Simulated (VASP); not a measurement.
CaSe: single point with r2SCAN

CaSe:

```
Ca Se
1.0
     5.00221    0.00000    0.00000
    -2.50110    4.33204    0.00000
     0.00000    0.00000    5.87175
Ca Se
2 2
Cartesian
  0.0241 2.9805 -0.4063
  2.4919 1.3705 2.6833
  -0.0229 2.9026 2.5414
  2.6140 1.5039 5.5957
```

```json
{
  "Program": "VASP 6.6.1",
  "Task": "single point",
  "Functional": "r2SCAN",
  "Potentials or basis": "VASP PAW PBE potentials, release 64 (Ca_sv, Se)",
  "Cutoff": "520 eV",
  "k mesh": "6 × 6 × 2",
  "Occupations": "fermi-dirac, width 0.026 eV",
  "Spin": "no spin polarisation"
}
```

```
Pressure               : 0.5 GPa
Largest force          : 0.524 eV/Å
Band gap on the k mesh : 2.88 eV, indirect (least direct gap 3.03 eV)
```

Forces in eV/Å, atoms in the order of the input:
```
Ca   0.268 -0.175  0.223
Ca   0.005  0.452 -0.264
Se   0.124 -0.291  0.214
Se  -0.397  0.014 -0.173
```

Stress tensor (GPa, compression positive):
```
-0.38  0.74 -0.06
 0.74  1.11 -0.03
-0.06 -0.03  0.73
```

Levels at points of the mesh, in eV from the valence-band top:
| k point | band 12 | band 13 | band 14 | band 15 | band 16 | band 17 | band 18 | band 19 | band 20 | band 21 |
| --- | --- | --- | --- | --- | --- | --- | --- | --- | --- | --- |
| (0.00, 0.00, 0.00) | -1.61 | -1.49 | -1.12 | -0.98 | 0.00 | 3.03 | 3.95 | 4.23 | 4.98 | 5.54 |
| (0.50, 0.00, 0.00) | -1.61 | -1.49 | -1.41 | -1.15 | -0.53 | 3.52 | 3.61 | 4.34 | 5.10 | 5.21 |
| (0.00, 0.50, 0.00) | -1.66 | -1.61 | -1.45 | -0.91 | -0.44 | 3.61 | 3.65 | 4.07 | 5.01 | 5.08 |
| (0.50, 0.50, 0.00) | -1.67 | -1.64 | -1.36 | -0.88 | -0.53 | 3.51 | 3.84 | 4.03 | 5.08 | 5.26 |
| (0.00, 0.00, 0.50) | -1.85 | -1.45 | -1.42 | -1.33 | -1.31 | 4.13 | 4.32 | 5.33 | 5.42 | 5.58 |
| (0.50, 0.00, 0.50) | -2.66 | -1.31 | -1.13 | -1.00 | -0.95 | 3.87 | 4.15 | 5.09 | 5.33 | 5.63 |
| (0.00, 0.50, 0.50) | -2.63 | -1.29 | -1.12 | -1.07 | -1.01 | 3.83 | 4.04 | 5.07 | 5.31 | 5.62 |
| (0.50, 0.50, 0.50) | -2.59 | -1.36 | -1.18 | -1.09 | -1.02 | 4.04 | 4.25 | 5.06 | 5.33 | 5.59 |

Wall time 8.5 min on 1 thread of Intel(R) Xeon(R) Platinum 8259CL CPU @ 2.50GHz (Skylake/Cascade Lake), with other jobs on the host, peak memory 0.35 GiB.

Caveat: the k points lie up to 0.54 Å⁻¹ apart; the PAW data sets were made with another functional, which shifts forces and pressure a little. A k mesh can miss the band edges.
